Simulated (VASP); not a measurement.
**ZnHg3: single point with LDA**

Crystal: ZnHg3.

```
Zn Hg
1.0
     5.05131    0.00000    0.00000
     0.00000    5.05131    0.00000
     0.00000    0.00000    5.05131
Zn Hg
1 3
Cartesian
  0.0000 0.0000 0.0000
  2.5257 0.0000 0.0000
  0.0000 0.0000 2.5257
  0.0000 2.5257 0.0000
```

```yaml
Program: VASP 6.6.1
Task: single point
Functional: LDA
Potentials_or_basis: VASP PAW LDA potentials, release 64 (Zn, Hg)
Cutoff: 500 eV
k_mesh: 5 × 5 × 5
Occupations: methfessel-paxton, width 0.05 eV
Spin: no spin polarisation
Dipole_correction: no
Further_INCAR_settings: ALGO = Normal; EDIFF = 1e-06; NBANDS = 32
```

| Item | Value |
| --- | --- |
| Pressure | 0.3 GPa |
| Band gap on the k mesh | zero (bands 24 and 25 overlap by 1.22 eV) |

Levels at points of the mesh, in eV from the Fermi level:
```tsv
k point	band 22	band 23	band 24	band 25	band 26	band 27
(0.00, 0.00, 0.00)	-1.60	-1.60	-1.18	-1.18	-1.18	2.89
```

It took 32 s on 1 thread of Intel Xeon 8481C (shared host), peak memory 0.21 GiB.

Caveat: spin-orbit coupling is left out, which moves the levels of the heavy elements.
